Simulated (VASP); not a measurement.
# SiSeS in VASP: a series of runs, part 2 of 2

VASP 6.6.1. Earlier steps stand in the parts before.

## (4) Single point, PBE

This run uses another cell than the first one.

INCAR reads:

```
PREC     = Accurate       # precision mode
ENCUT    = 520            # plane-wave cutoff, eV
EDIFF    = 1E-6           # SCF threshold, eV
ISMEAR   = -1             # smearing method
SIGMA    = 0.02           # smearing width, eV
LREAL    = False          # projectors in reciprocal space
LASPH    = True           # aspherical terms in the spheres
NELM     = 80             # most SCF steps
ALGO     = Normal         # electronic algorithm
ISIF     = 2              # what is computed and relaxed
LWAVE    = False          # write WAVECAR
LCHARG   = False          # write CHGCAR
LDIPOL   = True         
IDIPOL   = 3            
DIPOL    = 0.5 0.5 0.309
GGA      = PE             # functional
NBANDS   = 15             # bands
```

KPOINTS reads:

```
regular mesh
0
Gamma
  12 12 1
```

POSCAR reads:

```
SiSeS
1.0
    3.3923941875      0.0000000000      0.0000000000
   -1.6961970938      2.9378995460      0.0000000000
    0.0000000000      0.0000000000     29.1716634352
Si S Se
1 1 1
Direct
    0.0000000000      0.0000000000      0.3102007697
    0.3333333333      0.6666666667      0.3544683643
    0.6666666667      0.3333333333      0.2608865874
```

Potentials or basis: VASP PAW PBE potentials, release 64 (Si, S, Se).

Started as:

```bash
$ cat potpaw_PBE.64/Si/POTCAR potpaw_PBE.64/S/POTCAR potpaw_PBE.64/Se/POTCAR > POTCAR
$ mpirun -np 1 vasp_std > vasp.out
```

OUTCAR:

```text
PREC = Accurate
   ENCUT = 520
   EDIFF = 1E-6
   ISMEAR = -1
   LREAL = False
   LASPH = True
   NELM = 80
   ISIF = 2
   GGA = PE

 ion  position               nearest neighbor table
   1  0.000  0.000  0.310-   2 2.35   2 2.35   2 2.35   3 2.43   3 2.43   3 2.43
   2  0.333  0.667  0.354-   1 2.35   1 2.35   1 2.35
   3  0.667  0.333  0.261-   1 2.43   1 2.43   1 2.43

  LATTYP: Found a hexagonal cell.
 ALAT       =     3.3923941875
 C/A-ratio  =     8.5991373121

  Lattice vectors:

 A1 = (   3.3923941875,   0.0000000000,   0.0000000000)
 A2 = (  -1.6961970938,   2.9378995460,   0.0000000000)
 A3 = (   0.0000000000,   0.0000000000,  29.1716634352)

Analysis of symmetry for initial positions (statically):
=====================================================================
 Subroutine PRICEL returns:
 Original cell was already a primitive cell.

 Routine SETGRP: Setting up the symmetry group for a
 hexagonal supercell.

 Subroutine GETGRP returns: Found  6 space group operations
 (whereof  6 operations were pure point group operations)
 out of a pool of 24 trial point group operations.

The static configuration has the point symmetry C_3v.

Analysis of symmetry for dynamics (positions and initial velocities):
=====================================================================
 Subroutine PRICEL returns:
 Original cell was already a primitive cell.

 Routine SETGRP: Setting up the symmetry group for a
 hexagonal supercell.

 Subroutine GETGRP returns: Found  6 space group operations
 (whereof  6 operations were pure point group operations)
 out of a pool of 24 trial point group operations.

The dynamic configuration has the point symmetry C_3v.

 Subroutine INISYM returns: Found  6 space group operations
 (whereof  6 operations are pure point group operations),
 and found     1 'primitive' translations

----------------------------------------------------------------------------------------

                                     Primitive cell

  volume of cell :     290.7398

  direct lattice vectors                    reciprocal lattice vectors
     3.392394187  0.000000000  0.000000000     0.294777064  0.170189618  0.000000000
    -1.696197094  2.937899546  0.000000000     0.000000000  0.340379235  0.000000000
     0.000000000  0.000000000 29.171663435     0.000000000  0.000000000  0.034279842

  length of vectors
     3.392394187  3.392394188 29.171663435     0.340379235  0.340379235  0.034279842

  position of ions in fractional coordinates (direct lattice)
     0.000000000  0.000000000  0.310200770
     0.333333333  0.666666667  0.354468364
     0.666666667  0.333333333  0.260886587

  ion indices of the primitive-cell ions
   primitive index   ion index
                 1           1
                 2           2
                 3           3

----------------------------------------------------------------------------------------

 KPOINTS: regular mesh

Automatic generation of k-mesh.
 Grid dimensions read from file:
 generate k-points for:   12   12    1

 Generating k-lattice:

  Cartesian coordinates                     Fractional coordinates (reciprocal lattice)
     0.024564755  0.014182468  0.000000000     0.083333333  0.000000000  0.000000000
     0.000000000  0.028364936  0.000000000     0.000000000  0.083333333  0.000000000
     0.000000000  0.000000000  0.034279842     0.000000000  0.000000000  1.000000000

[... 42 lines left out ...]
   ISTART =      0    job   : 0-new  1-cont  2-samecut
   ICHARG =      2    charge: 1-file 2-atom 10-const
   ISPIN  =      1    spin polarized calculation?
   LNONCOLLINEAR =      F non collinear calculations
   LSORBIT =      F    spin-orbit coupling
   LASPH  =      T    aspherical Exc in radial PAW
   ENCUT  =  520.0 eV  38.22 Ry    6.18 a.u.   6.31  6.31 54.24*2*pi/ulx,y,z
   NELM   =     80;   NELMIN=  2; NELMDL= -5     # of ELM steps
   EDIFF  = 0.1E-05   stopping-criterion for ELM
   LREAL  =      F    real-space projection
   EDIFFG = 0.1E-04   stopping-criterion for IOM
   NSW    =      0    number of steps for IOM
   IBRION =     -1    ionic relax: 0-MD 1-quasi-New 2-CG
   NFREE  =      0    steps in history (QN), initial steepest desc. (CG)
   ISIF   =      2    stress and relaxation
   ISYM   =      2    0-nonsym 1-usesym 2-fastsym
   POTIM  = 0.5000    time-step for ionic-motion
   TEBEG  =    0.0;   TEEND  =   0.0 temperature during run
   PSTRESS=    0.0 pullay stress
   NELECT =      16.0000    total number of electrons
   NUPDOWN=      -1.0000    fix difference up-down
   EMIN   =  10.00;   EMAX   =-10.00  energy-range for DOS
   EFERMI =   0.00;   METHOD = LEGACY
   ISMEAR =    -1;   SIGMA  =   0.02  broadening in eV -4-tet -1-fermi 0-gaus
   EFERMI_NEDOS =   21; number of points for ismear=-14 and -15
   IALGO  =     38    algorithm
   IMIX   =      4    mixing-type and parameters
     AMIX     =   0.40;   BMIX     =  1.00
     AMIX_MAG =   1.60;   BMIX_MAG =  1.00
  volume/ion in A,a.u.               =      96.91       654.00
  Fermi-wavevector in a.u.,A,eV,Ry     =   0.622702  1.176735  5.275759  0.387757
  Thomas-Fermi vector in A             =   1.682650
   LORBIT       =      0    0 simple, 1 ext, 2 COOP (PROOUT), +10 PAW based schemes
   GGA     = PE    functional components
   LHFCALC =     F    Hartree Fock is set to
   AEXX    =    0.0000 exact exchange contribution
   IVDW    =     0    specifies the selected vdW correction
   LEPSILON=     F    determine dielectric tensor
   LRPA    =     F    only Hartree local field effects (RPA)
 non-spin polarized calculation
  energy-cutoff  :      520.00
  volume of cell :      290.74
 maximum number of plane-waves:      7851
 NGX is ok and might be reduce to    28
   NGX = 13   NGY = 13   NGZ =109

 number of electron      16.0000000 magnetization

 dipolmoment           0.000000      0.000000      0.017287 electrons x Angstroem

 Free energy of the ion-electron system (eV)
  ---------------------------------------------------
  ext. energy  EPLUGINS =         0.00000000
  ---------------------------------------------------
  free energy    TOTEN  =       -14.27732312 eV

  energy without entropy =      -14.27732312  energy(sigma->0) =      -14.27732312

 E-fermi :  -3.3023     XC(G=0):  -2.3321

 val. band max:       -3.6751133722   @ k =   0.0833  -0.0000   0.0000
 cond. band min:      -2.9459122156   @ k =   0.5000   0.0000   0.0000
 fundamental gap:      0.7292011566
 Fermi energy:        -3.3022707364

 k-point     1 :       0.0000    0.0000    0.0000
  band No.  band energies     occupation
      1     -19.0200      2.00000
      2     -16.6796      2.00000
      3      -9.5400      2.00000
      4      -5.1291      2.00000
      5      -4.8863      2.00000
      6      -4.8863      2.00000
      7      -3.7254      2.00000
      8      -3.7254      2.00000
      9      -0.9267      0.00000
     10       0.2627      0.00000
     11       0.9235      0.00000
     12       0.9235      0.00000
     13       1.5572      0.00000
     14       1.9079      0.00000
[... 311 lines left out ...]
      2     -15.8021      2.00000
      3     -12.0571      2.00000
      4      -8.8461      2.00000
      5      -8.5583      2.00000
      6      -8.2201      2.00000
      7      -5.0887      2.00000
      8      -4.8715      2.00000
      9      -1.2169      0.00000
     10       2.1542      0.00000
     11       2.3585      0.00000
     12       3.3372      0.00000
     13       4.7950      0.00000
     14       4.9526      0.00000
     15       5.4934      0.00000

------------------------ aborting loop because EDIFF is reached ----------------------------------------

 vacuum level on the upper side and lower side of the slab       (xc-potential included)         0.147        -0.161

  FORCE on cell =-STRESS in cart. coord.  units (eV):
  Direction    XX          YY          ZZ          XY          YZ          ZX
  --------------------------------------------------------------------------------------
  -------------------------------------------------------------------------------------
  Total        0.5019162      0.5019162      0.7010408     -0.0000000     -0.0000000     -0.0000000
  in kB        2.7659058      2.7659058      3.8632199     -0.0000000     -0.0000000     -0.0000000
  external PRESSURE =       3.1316772 kB  Pullay stress =       0.0000000 kB

 VOLUME and BASIS-vectors are now :
 -----------------------------------------------------------------------------
  energy-cutoff  :      520.00
  volume of cell :      290.74
      direct lattice vectors                 reciprocal lattice vectors
     3.392394187  0.000000000  0.000000000     0.294777064  0.170189618  0.000000000
    -1.696197094  2.937899546  0.000000000     0.000000000  0.340379235  0.000000000
     0.000000000  0.000000000 29.171663435     0.000000000  0.000000000  0.034279842

 POSITION                                       TOTAL-FORCE (eV/Angst)
 -----------------------------------------------------------------------------------
      0.00000      0.00000      9.04907         0.000000     -0.000000      0.109497
     -0.00000      1.95860     10.34043         0.000000     -0.000000      0.202862
      1.69620      0.97930      7.61050        -0.000000      0.000000     -0.312359
 -----------------------------------------------------------------------------------
    total drift:                               -0.000000      0.000000     -0.000063

  FREE ENERGIE OF THE ION-ELECTRON SYSTEM (eV)
  ---------------------------------------------------
  free  energy   TOTEN  =       -14.2773231162 eV

  energy  without entropy=      -14.2773231156  energy(sigma->0) =      -14.27732312

 vacuum level on the upper side and lower side of the slab         2.332         2.017
```

It took 72 s on 1 thread of Intel Xeon 6975P-C (Granite Rapids), shared host; peak memory 0.45 GiB.

What came out:

```yaml
Free_energy: -14.2773 eV
Largest_force: 0.312 eV/Å
Band_gap_on_the_k_mesh: 0.73 eV (least direct gap 1.45 eV)
```

Forces in eV/Å, atoms in the order of the input:
```
Si   0.000  0.000  0.109
S    0.000  0.000  0.203
Se   0.000  0.000 -0.312
```

## (5) Single point, LDA

This run uses another cell than the first one.

INCAR reads:

```
SYSTEM = SiSeS
PREC     = Accurate       ! precision mode
ENCUT    = 520            ! plane-wave cutoff, eV
EDIFF    = 1E-7           ! SCF threshold, eV
ISMEAR   = 0              ! smearing method
SIGMA    = 0.01           ! smearing width, eV
LREAL    = .FALSE.        ! projectors in reciprocal space
LASPH    = .TRUE.         ! aspherical terms in the spheres
NELM     = 60             ! most SCF steps
ALGO     = Normal         ! electronic algorithm
ISIF     = 2              ! what is computed and relaxed
LWAVE    = .FALSE.        ! write WAVECAR
LCHARG   = .FALSE.        ! write CHGCAR
LDIPOL   = .TRUE.       
IDIPOL   = 3            
DIPOL    = 0.5 0.5 0.309
GGA      = CA             ! functional
NBANDS   = 15             ! bands
```

KPOINTS reads:

```
Automatic mesh
0
G
  12 12 1
  0 0 0
```

POSCAR is that of step 4.

Potentials or basis: VASP PAW LDA potentials, release 64 (Si, S, Se).

Started as:

```bash
$ cat potpaw_LDA.64/Si/POTCAR potpaw_LDA.64/S/POTCAR potpaw_LDA.64/Se/POTCAR > POTCAR
$ mpirun -np 1 vasp_std > vasp.out
```

Wall time 74 s (1 thread of Intel Xeon 6975P-C (Granite Rapids), shared host); peak memory 0.38 GiB.

It converged, with:

```
Free energy            : -16.1239 eV
Largest force          : 0.128 eV/Å
Band gap on the k mesh : 0.63 eV (least direct gap 1.34 eV)
```

Forces in eV/Å, atoms in the order of the input:
```
Si   0.000  0.000  0.055
S    0.000  0.000 -0.128
Se   0.000  0.000  0.072
```

Levels at points of the mesh, in eV from the valence-band top:
```tsv
k point	band 5	band 6	band 7	band 8	band 9	band 10	band 11	band 12
(0.00, 0.00, 0.00)	-1.19	-1.19	-0.06	-0.06	2.62	3.82	4.54	4.54
(0.50, 0.00, 0.00)	-3.27	-2.86	-1.27	-0.72	0.63	4.34	4.98	5.85
```

## (6) Overview

| level | potentials or basis | cell | smearing | gap on the mesh (eV) | largest force (eV/Å) |
| --- | --- | --- | --- | --- | --- |
| LDA | VASP PAW LDA potentials, release 64 (Si, S, Se) | a = 3.343, b = 3.343, c = 29.172 Å, angles 90.0, 90.0, 120.0°, 3 atoms, atomic positions A | fermi-dirac 0.02 eV | 0.54 | 0.05 |
| PBEsol | VASP PAW PBE potentials, release 64 (Si, S, Se) | a = 3.365, b = 3.365, c = 29.172 Å, angles 90.0, 90.0, 120.0°, 3 atoms, atomic positions B | fermi-dirac 0.02 eV | 0.59 | 0.04 |
| PBE | VASP PAW PBE potentials, release 64 (Si, S, Se) | a = 3.392, b = 3.392, c = 29.172 Å, angles 90.0, 90.0, 120.0°, 3 atoms, atomic positions A | fermi-dirac 0.02 eV | 0.73 | 0.31 |
| LDA | VASP PAW LDA potentials, release 64 (Si, S, Se) | a = 3.392, b = 3.392, c = 29.172 Å, angles 90.0, 90.0, 120.0°, 3 atoms, atomic positions A | gaussian 0.01 eV | 0.63 | 0.13 |

Alike in all rows: task single point; no spin polarisation; k mesh 12 × 12 × 1; cutoff (eV) 520.

Caveats: the PAW data sets were made with another functional, which shifts forces and pressure a little (at least some runs).

Total energies depend on the potentials used, so only differences within one code and one set of settings carry meaning.
